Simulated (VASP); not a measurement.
# BN (P1) in VASP: a series of runs

Runs on BN. Level: r2SCAN. Tasks: single point.

Everything below comes from runs of VASP 6.6.1. Logs are shortened: lines on timing, memory, paths and dates and some standing lists are left out, and cuts for length are marked.

### Step 1. The cell of the first run

The typed cell holds 12 atoms: a = 2.544 Å, b = 2.544 Å, c = 12.664 Å, α = 87.70°, β = 85.39°, γ = 60.00°.

### Step 2. Single point, r2SCAN (the part above a cut slid along it)

File POSCAR:

```
BN
1.0
   -2.5439665234      0.0000000000      0.0000000000
   -1.2719832617     -2.2031396357      0.0000000000
   -1.0175866094      0.0000000000     12.6232348039
B N
6 6
Direct
    0.5750200545      0.6666666667      0.2291165303
    0.4416867212      0.6666666667      0.5624498636
    0.3083533879      0.6666666667      0.8957831970
    0.3083533879      0.3333333333      0.0624498636
    0.1750200545      0.3333333333      0.3957831970
    0.0416867212      0.3333333333      0.7291165303
    0.6249666121      0.6666666667      0.1042501364
    0.4916332788      0.6666666667      0.4375834697
    0.3582999455      0.6666666667      0.7709168030
   -0.0417000545      0.3333333333      0.9375834697
    0.2249666121      0.3333333333      0.2709168030
    0.0916332788      0.3333333333      0.6042501364
```

File INCAR.step1:

```
PREC = Accurate ; ENCUT = 520
ISMEAR = 0 ; SIGMA = 0.05
LREAL = F ; LASPH = T
NELM = 80 ; NBANDS = 36
GGA = PE ; ALGO = Normal
EDIFF = 1E-4 ; LWAVE = T
LCHARG = F
```

File INCAR.step2:

```
PREC = Accurate ; ENCUT = 520
EDIFF = 1E-7 ; ISMEAR = 0
SIGMA = 0.05 ; LREAL = F
LASPH = T ; NELM = 80
ALGO = Normal ; ISIF = 2
LWAVE = F ; LCHARG = F
METAGGA = R2SCAN ; LMIXTAU = T
NBANDS = 36 ; ISTART = 1
```

File KPOINTS:

```
regular mesh
0
Gamma
  10 10 2
```

Potentials or basis: VASP PAW PBE potentials, release 64 (B, N).

Started as:

```sh
$ cat potpaw_PBE.64/B/POTCAR potpaw_PBE.64/N/POTCAR > POTCAR
$ cp INCAR.step1 INCAR
$ mpirun -np 1 vasp_std > vasp.out
$ cp INCAR.step2 INCAR
$ mpirun -np 1 vasp_std > vasp.out
```

OUTCAR:

```text
PREC = Accurate
   ENCUT = 520
   EDIFF = 1E-7
   ISMEAR = 0
   LREAL = F
   LASPH = T
   NELM = 80
   ISIF = 2
   METAGGA = R2SCAN
   ISTART = 1

 ion  position               nearest neighbor table
   1  0.575  0.667  0.229-  11 1.56  11 1.56  11 1.56   7 1.58
   2  0.442  0.667  0.562-  12 1.56  12 1.56  12 1.56   8 1.58
   3  0.308  0.667  0.896-  10 1.56  10 1.56  10 1.56   9 1.58
   4  0.308  0.333  0.062-   7 1.56   7 1.56   7 1.56  10 1.88
   5  0.175  0.333  0.396-   8 1.56   8 1.56   8 1.56  11 1.58
   6  0.042  0.333  0.729-   9 1.56   9 1.56   9 1.56  12 1.58
   7  0.625  0.667  0.104-   4 1.56   4 1.56   4 1.56   1 1.58
   8  0.492  0.667  0.438-   5 1.56   5 1.56   5 1.56   2 1.58
   9  0.358  0.667  0.771-   6 1.56   6 1.56   6 1.56   3 1.58
  10  0.958  0.333  0.938-   3 1.56   3 1.56   3 1.56   4 1.88
  11  0.225  0.333  0.271-   1 1.56   1 1.56   1 1.56   5 1.58
  12  0.092  0.333  0.604-   2 1.56   2 1.56   2 1.56   6 1.58

  LATTYP: Found a base centered monoclinic cell.
 ALAT       =     2.5439665234
 B/A-ratio  =     1.7320508076
 C/A-ratio  =     4.9781249925
 COS(beta)  =    -0.0803515381

  Lattice vectors:

 A1 = (   1.2719832617,  -2.2031396357,   0.0000000000)
 A2 = (   1.2719832617,   2.2031396357,   0.0000000000)
 A3 = (  -1.0175866094,   0.0000000000,  12.6232348039)

Analysis of symmetry for initial positions (statically):
=====================================================================
 Subroutine PRICEL returns:
 Original cell was already a primitive cell.

 Routine SETGRP: Setting up the symmetry group for a
 base centered monoclinic supercell.

 Subroutine GETGRP returns: Found  1 space group operations
 (whereof  1 operations were pure point group operations)
 out of a pool of  4 trial point group operations.

The static configuration has the point symmetry C_1 .

Analysis of symmetry for dynamics (positions and initial velocities):
=====================================================================
 Subroutine PRICEL returns:
 Original cell was already a primitive cell.

 Routine SETGRP: Setting up the symmetry group for a
 base centered monoclinic supercell.

 Subroutine GETGRP returns: Found  1 space group operations
 (whereof  1 operations were pure point group operations)
 out of a pool of  4 trial point group operations.

The dynamic configuration has the point symmetry C_1 .

 Subroutine INISYM returns: Found  1 space group operations
 (whereof  1 operations are pure point group operations),
 and found     1 'primitive' translations

----------------------------------------------------------------------------------------

                                     Primitive cell

  volume of cell :      70.7496

  direct lattice vectors                    reciprocal lattice vectors
    -2.543966523  0.000000000  0.000000000    -0.393086934  0.226948847 -0.031687599
    -1.271983262 -2.203139636  0.000000000     0.000000000 -0.453897694  0.000000000
    -1.017586609  0.000000000 12.623234804     0.000000000  0.000000000  0.079218997

  length of vectors
     2.543966523  2.543966523 12.664183330     0.455002440  0.453897694  0.079218997

  position of ions in fractional coordinates (direct lattice)
     0.575020055  0.666666667  0.229116530
     0.441686721  0.666666667  0.562449864
     0.308353388  0.666666667  0.895783197
     0.308353388  0.333333333  0.062449864
     0.175020055  0.333333333  0.395783197
     0.041686721  0.333333333  0.729116530
     0.624966612  0.666666667  0.104250136
     0.491633279  0.666666667  0.437583470
     0.358299946  0.666666667  0.770916803
     0.958299946  0.333333333  0.937583470
     0.224966612  0.333333333  0.270916803
     0.091633279  0.333333333  0.604250136

  ion indices of the primitive-cell ions
   primitive index   ion index
                 1           1
                 2           2
                 3           3
                 4           4
                 5           5
                 6           6
                 7           7
                 8           8
                 9           9
                10          10
                11          11
                12          12

----------------------------------------------------------------------------------------

 KPOINTS: regular mesh

Automatic generation of k-mesh.
 Grid dimensions read from file:
 generate k-points for:   10   10    2

 Generating k-lattice:

  Cartesian coordinates                     Fractional coordinates (reciprocal lattice)
    -0.039308693  0.022694885 -0.003168760     0.100000000 -0.000000000  0.000000000
     0.000000000 -0.045389769  0.000000000     0.000000000  0.100000000  0.000000000
     0.000000000  0.000000000  0.039609498     0.000000000  0.000000000  0.500000000

  Length of vectors
     0.045500244  0.045389769  0.039609498

  Shift w.r.t. Gamma in fractional coordinates (k-lattice)
     0.000000000  0.000000000  0.000000000

 Subroutine IBZKPT returns following result:
 ===========================================

 Found    104 irreducible k-points:

 Following reciprocal coordinates:
            Coordinates               Weight
  0.000000  0.000000  0.000000      1.000000
  0.100000  0.000000  0.000000      2.000000
 -0.100000 -0.100000  0.000000      2.000000
  0.200000  0.000000  0.000000      2.000000
 -0.200000 -0.200000  0.000000      2.000000
  0.300000  0.000000 -0.000000      2.000000
[... 16 lines left out ...]
  0.300000  0.400000 -0.000000      2.000000
 -0.200000  0.100000  0.000000      2.000000
 [... further k-points ...]
   k-points           NKPTS =    104   k-points in BZ     NKDIM =    104   number of bands    NBANDS=     36
   number of dos      NEDOS =    301   number of ions     NIONS =     12
   total plane-waves  NPLWV =  38400
   dimension x,y,z NGX =    20 NGY =   20 NGZ =   96
   dimension x,y,z NGXF=    40 NGYF=   40 NGZF=  192
   ions per type =               6   6
   NGX,Y,Z   is equivalent  to a cutoff of  13.07, 13.07, 12.60 a.u.
   NGXF,Y,Z  is equivalent  to a cutoff of  26.14, 26.14, 25.20 a.u.
 SYSTEM =  unknown system
   PREC   = accura    normal or accurate (medium, high low for compatibility)
   ISTART =      1    job   : 0-new  1-cont  2-samecut
   ICHARG =      0    charge: 1-file 2-atom 10-const
   ISPIN  =      1    spin polarized calculation?
   LNONCOLLINEAR =      F non collinear calculations
   LSORBIT =      F    spin-orbit coupling
   LASPH  =      T    aspherical Exc in radial PAW
   ENCUT  =  520.0 eV  38.22 Ry    6.18 a.u.   4.73  4.73 23.55*2*pi/ulx,y,z
   NELM   =     80;   NELMIN=  2; NELMDL=  0     # of ELM steps
   EDIFF  = 0.1E-06   stopping-criterion for ELM
   LREAL  =      F    real-space projection
   EDIFFG = 0.1E-05   stopping-criterion for IOM
   NSW    =      0    number of steps for IOM
   IBRION =     -1    ionic relax: 0-MD 1-quasi-New 2-CG
   NFREE  =      0    steps in history (QN), initial steepest desc. (CG)
   ISIF   =      2    stress and relaxation
   ISYM   =      2    0-nonsym 1-usesym 2-fastsym
   POTIM  = 0.5000    time-step for ionic-motion
   TEBEG  =    0.0;   TEEND  =   0.0 temperature during run
   PSTRESS=    0.0 pullay stress
   NELECT =      48.0000    total number of electrons
   NUPDOWN=      -1.0000    fix difference up-down
   EMIN   =  10.00;   EMAX   =-10.00  energy-range for DOS
   EFERMI =   0.00;   METHOD = LEGACY
   ISMEAR =     0;   SIGMA  =   0.05  broadening in eV -4-tet -1-fermi 0-gaus
   EFERMI_NEDOS =   21; number of points for ismear=-14 and -15
   IALGO  =     38    algorithm
   IMIX   =      4    mixing-type and parameters
     AMIX     =   0.40;   BMIX     =  1.00
     AMIX_MAG =   1.60;   BMIX_MAG =  1.00
  volume/ion in A,a.u.               =       5.90        39.79
  Fermi-wavevector in a.u.,A,eV,Ry     =   1.438513  2.718396 28.154815  2.069321
  Thomas-Fermi vector in A             =   2.557472
   LORBIT       =      0    0 simple, 1 ext, 2 COOP (PROOUT), +10 PAW based schemes
   METAGGA = R2SCAN    functional components
   LHFCALC =     F    Hartree Fock is set to
   AEXX    =    0.0000 exact exchange contribution
   IVDW    =     0    specifies the selected vdW correction
   LEPSILON=     F    determine dielectric tensor
   LRPA    =     F    only Hartree local field effects (RPA)
 non-spin polarized calculation
 Gauss-broadening in eV      SIGMA  =   0.05
  energy-cutoff  :      520.00
  volume of cell :       70.75
 maximum number of plane-waves:      1924
   NGX =  9   NGY =  9   NGZ = 47

 number of electron      47.9999995 magnetization

 Free energy of the ion-electron system (eV)
  ---------------------------------------------------
  ext. energy  EPLUGINS =         0.00000000
  ---------------------------------------------------
  free energy    TOTEN  =      -112.29901830 eV

  energy without entropy =     -112.29901830  energy(sigma->0) =     -112.29901830

 E-fermi :   8.0893     XC(G=0): -13.6724

 val. band max:        7.7763894939   @ k =   0.0000   0.0000   0.0000
 cond. band min:      11.1557213801   @ k =   0.5000   0.5000   0.0000
 fundamental gap:      3.3793318862
 Fermi energy:         8.0893097539

 k-point     1 :       0.0000    0.0000    0.0000
  band No.  band energies     occupation
      1     -14.1237      2.00000
      2     -13.4079      2.00000
      3     -13.2091      2.00000
      4     -11.5189      2.00000
      5     -11.3234      2.00000
      6      -9.6954      2.00000
[... 28 lines left out ...]
     35      17.9518      0.00000
     36      18.1795      0.00000

 k-point     2 :       0.1000    0.0000    0.0000
  band No.  band energies     occupation
      1     -13.8982      2.00000
      2     -13.1993      2.00000
      3     -12.9721      2.00000
      4     -11.3536      2.00000
      5     -11.0805      2.00000
      6      -9.5233      2.00000
[... 28 lines left out ...]
     35      18.4934      0.00000
     36      18.5681      0.00000
[... 817 lines left out ...]
     35      19.8971      0.00000
     36      20.1224      0.00000

 k-point    24 :      -0.2000    0.1000    0.0000
  band No.  band energies     occupation
      1     -12.5909      2.00000
      2     -11.9550      2.00000
      3     -11.6538      2.00000
      4     -10.2968      2.00000
      5      -9.8707      2.00000
      6      -8.6178      2.00000
[... 28 lines left out ...]
     35      19.3750      0.00000
     36      19.8126      0.00000

 [... further k-points ...]
[... 5 lines left out ...]
  --------------------------------------------------------------------------------------
  -------------------------------------------------------------------------------------
  Total       -3.9020163      1.2224952      5.4565519     -0.6918710     -2.8699866      5.4414567
  in kB      -88.3640454     27.6843078    123.5676531    -15.6679310    -64.9929680    123.2258109
  external PRESSURE =      20.9626385 kB  Pullay stress =       0.0000000 kB

 VOLUME and BASIS-vectors are now :
 -----------------------------------------------------------------------------
  energy-cutoff  :      520.00
  volume of cell :       70.75
      direct lattice vectors                 reciprocal lattice vectors
    -2.543966523  0.000000000  0.000000000    -0.393086934  0.226948847 -0.031687599
    -1.271983262 -2.203139636  0.000000000     0.000000000 -0.453897694  0.000000000
    -1.017586609  0.000000000 12.623234804     0.000000000  0.000000000  0.079218997

 POSITION                                       TOTAL-FORCE (eV/Angst)
 -----------------------------------------------------------------------------------
     -2.54397     -1.46876      2.89219         0.138687     -0.260045      0.346380
     -2.54397     -1.46876      7.09994        -0.001289      0.000285      0.179329
     -2.54397     -1.46876     11.30768        -0.051520     -0.651843     -0.076601
     -1.27198     -0.73438      0.78832         2.360569      0.202411      0.960267
     -1.27198     -0.73438      4.99606         0.001375     -0.018510      0.183508
     -1.27198     -0.73438      9.20381        -0.024550      0.005500      0.199061
     -2.54397     -1.46876      1.31597         0.350978     -0.969939      0.767922
     -2.54397     -1.46876      5.52372         0.000912     -0.001647     -0.180206
     -2.54397     -1.46876      9.73146        -0.144739      0.095500     -0.406173
     -3.81595     -0.73438     11.83534        -2.637212      1.642001     -1.623891
     -1.27198     -0.73438      3.41985         0.009316     -0.045188     -0.161888
     -1.27198     -0.73438      7.62759        -0.002527      0.001476     -0.187709
 -----------------------------------------------------------------------------------
    total drift:                                0.000020      0.000010      0.005468

  FREE ENERGIE OF THE ION-ELECTRON SYSTEM (eV)
  ---------------------------------------------------
  free  energy   TOTEN  =      -112.2990182979 eV

  energy  without entropy=     -112.2990182979  energy(sigma->0) =     -112.29901830
```

Run time: 7 min. Hardware: 1 thread of Intel Xeon 6975P-C (Granite Rapids), shared host; peak memory 0.32 GiB.

Results:

| Property | Result |
| --- | --- |
| Free energy | -112.2990 eV |
| Pressure | 2.1 GPa |
| Largest force | 3.505 eV/Å |
| Band gap on the k mesh | 3.38 eV (least direct gap 4.56 eV) |

Forces on the atoms (eV/Å):
```
B    0.139 -0.260  0.346
B   -0.001  0.000  0.179
B   -0.052 -0.652 -0.077
B    2.361  0.202  0.960
B    0.001 -0.019  0.184
B   -0.025  0.005  0.199
N    0.351 -0.970  0.768
N    0.001 -0.002 -0.180
N   -0.145  0.096 -0.406
N   -2.637  1.642 -1.624
N    0.009 -0.045 -0.162
N   -0.003  0.001 -0.188
```

Stress tensor (GPa, compression positive):
```
-8.84 -1.57 12.32
-1.57  2.77 -6.50
12.32 -6.50 12.36
```

Levels at points of the mesh, in eV from the valence-band top:
```
           k point  band 20  band 21  band 22  band 23  band 24  band 25  band 26  band 27  band 28  band 29
(0.00, 0.00, 0.00)    -0.79    -0.67    -0.34    -0.23     0.00     7.40     8.50     8.75     9.07     9.28
(0.50, 0.00, 0.00)    -4.01    -3.79    -3.31    -2.58    -1.42     4.00     6.75     7.05     7.22     7.54
(0.50, 0.50, 0.00)    -3.97    -3.81    -3.30    -2.61    -1.18     3.38     6.79     6.97     7.25     7.59
(0.00, 0.50, 0.00)    -4.18    -3.68    -3.03    -2.76    -2.50     5.21     6.74     6.97     7.09     7.28
(0.00, 0.00, 0.50)    -0.98    -0.75    -0.57    -0.24    -0.22     7.45     8.54     8.73     9.11     9.34
(0.50, 0.00, 0.50)    -4.07    -3.93    -3.18    -2.61    -1.42     3.99     6.73     6.98     7.27     7.55
(0.50, 0.50, 0.50)    -4.06    -3.98    -3.24    -2.62    -1.25     3.45     6.80     7.06     7.28     7.48
(0.00, 0.50, 0.50)    -3.95    -3.64    -3.45    -2.76    -2.49     5.24     6.81     6.96     7.16     7.50
```

Caveat: the cell differs from its parent crystal (the part above a cut slid along it); the stress differs along the axes, from -9 to 12 GPa; the PAW data sets were made with another functional, which shifts forces and pressure a little. A k mesh can miss the band edges.

### Step 3. Single point, r2SCAN (the part above a cut slid along it)

File POSCAR:

```
BN
1.0
   -2.5439665234      0.0000000000      0.0000000000
   -1.2719832617     -2.2031396357      0.0000000000
   -0.2543966523      0.0000000000     12.6232348039
B N
6 6
Direct
    0.6437550136      0.6666666667      0.2291165303
    0.6104216803      0.6666666667      0.5624498636
    0.5770883470      0.6666666667      0.8957831970
    0.3270883470      0.3333333333      0.0624498636
    0.2937550136      0.3333333333      0.3957831970
    0.2604216803      0.3333333333      0.7291165303
    0.6562416530      0.6666666667      0.1042501364
    0.6229083197      0.6666666667      0.4375834697
    0.5895749864      0.6666666667      0.7709168030
    0.2395749864      0.3333333333      0.9375834697
    0.3062416530      0.3333333333      0.2709168030
    0.2729083197      0.3333333333      0.6042501364
```

File INCAR.step1:

```
SYSTEM = BN
  ALGO = Normal
  EDIFF = 1E-4
  ENCUT = 520
  GGA = PE
  ISMEAR = 0
  LASPH = .TRUE.
  LCHARG = .FALSE.
  LREAL = .FALSE.
  LWAVE = .TRUE.
  NBANDS = 36
  NELM = 80
  PREC = Accurate
  SIGMA = 0.05
```

File INCAR.step2:

```
SYSTEM = BN
  ALGO = Normal
  EDIFF = 1E-6
  ENCUT = 520
  ISIF = 2
  ISMEAR = 0
  ISTART = 1
  LASPH = .TRUE.
  LCHARG = .TRUE.
  LELF = .TRUE.
  LMIXTAU = .TRUE.
  LREAL = .FALSE.
  LVHAR = .TRUE.
  LWAVE = .FALSE.
  METAGGA = R2SCAN
  NBANDS = 36
  NELM = 80
  PREC = Accurate
  SIGMA = 0.05
```

File KPOINTS:

```
k-points
0
G
  10 10 2
  0 0 0
```

Potentials or basis: VASP PAW PBE potentials, release 64 (B, N).

Started as:

```sh
$ cat potpaw_PBE.64/B/POTCAR potpaw_PBE.64/N/POTCAR > POTCAR
$ cp INCAR.step1 INCAR
$ mpirun -np 1 vasp_std > vasp.out
$ cp INCAR.step2 INCAR
$ mpirun -np 1 vasp_std > vasp.out
```

It took 6.5 min on 1 thread of Intel Xeon 6975P-C (Granite Rapids), shared host; peak memory 0.32 GiB.

The run converged. Its results:

- Free energy: -114.6005 eV
- Pressure: 1.1 GPa
- Largest force: 1.387 eV/Å
- Band gap on the k mesh: 5.80 eV

Forces in eV/Å, atoms in the order of the input:
```
B    0.087 -0.017  0.031
B   -0.001  0.000  0.016
B   -0.073 -0.057 -0.009
B    1.324  0.022 -0.039
B    0.001 -0.001  0.016
B   -0.013  0.001  0.016
N    0.132 -0.073  0.054
N    0.001  0.000 -0.016
N   -0.079  0.006 -0.034
N   -1.381  0.123 -0.005
N    0.004 -0.003 -0.014
N   -0.001  0.000 -0.016
```

Stress tensor (GPa, compression positive):
```
 0.28 -0.75  6.71
-0.75  1.28 -0.42
 6.71 -0.42  1.61
```

Levels at points of the mesh, in eV from the valence-band top:
| k point | band 22 | band 23 | band 24 | band 25 | band 26 | band 27 |
| --- | --- | --- | --- | --- | --- | --- |
| (0.00, 0.00, 0.00) | -0.31 | -0.10 | 0.00 | 8.83 | 9.04 | 9.23 |
| (0.50, 0.00, 0.00) | -3.20 | -3.13 | -2.27 | 6.83 | 7.19 | 7.25 |
| (0.50, 0.50, 0.00) | -3.20 | -3.05 | -2.26 | 6.49 | 7.11 | 7.25 |
| (0.00, 0.50, 0.00) | -3.18 | -3.08 | -2.27 | 6.97 | 7.03 | 7.25 |
| (0.00, 0.00, 0.50) | -0.26 | -0.23 | -0.18 | 8.92 | 9.16 | 9.22 |
| (0.50, 0.00, 0.50) | -3.44 | -2.57 | -2.52 | 6.93 | 7.19 | 7.27 |
| (0.50, 0.50, 0.50) | -3.45 | -2.55 | -2.51 | 6.67 | 7.20 | 7.30 |
| (0.00, 0.50, 0.50) | -3.68 | -2.55 | -2.51 | 7.07 | 7.13 | 7.31 |

Caveat: the cell differs from its parent crystal (the part above a cut slid along it); the PAW data sets were made with another functional, which shifts forces and pressure a little. A k mesh can miss the band edges.
